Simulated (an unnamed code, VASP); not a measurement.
**Two plane-wave programs on PbS2**

```
CELL_PARAMETERS angstrom
0.00000 3.37031 3.37031
3.37031 0.00000 3.37031
3.37031 3.37031 0.00000
ATOMIC_POSITIONS crystal
Pb 0.00000 0.00000 0.00000
S 0.25000 0.25000 0.25000
S 0.75000 0.75000 0.75000
```

Alike in both runs: task single point; functional PBE; k mesh 10 × 10 × 10; occupations gaussian, width 0.05 eV; no spin polarisation.

|  | VASP | unnamed code |
| --- | --- | --- |
| version | VASP 6.6.1 | unnamed code |
| potentials or method | VASP PAW PBE potentials, release 64 (Pb_d, S) | scalar-relativistic, plane waves, PAW |
| plane-wave cutoff (eV) | 500 | 420 |
| valence electrons in the cell | 26 | 26 |

```csv
,VASP,unnamed code,unnamed code less VASP
gap on the k mesh at the Fermi level (eV),none,none,-
pressure (GPa),0.8,0.9,+0.04
```

A gap of «none» marks a metal or a gap that the smearing closes.

Spin-orbit coupling is off throughout.

Time and hardware:

- unnamed code: 1.3 s of wall time on 2 threads of an Intel Xeon Platinum 8488C (Sapphire Rapids), started by `dft run input.yaml --threads 2 --pin off --max-ram 2662MiB --backend cpu --events-out ev --progress --plain --runs-dir out`.

Each run was timed once on a shared host, so it is rough. A run may also have computed things that aren't shown. The unnamed code was a development build. These times show the scale of the cost.
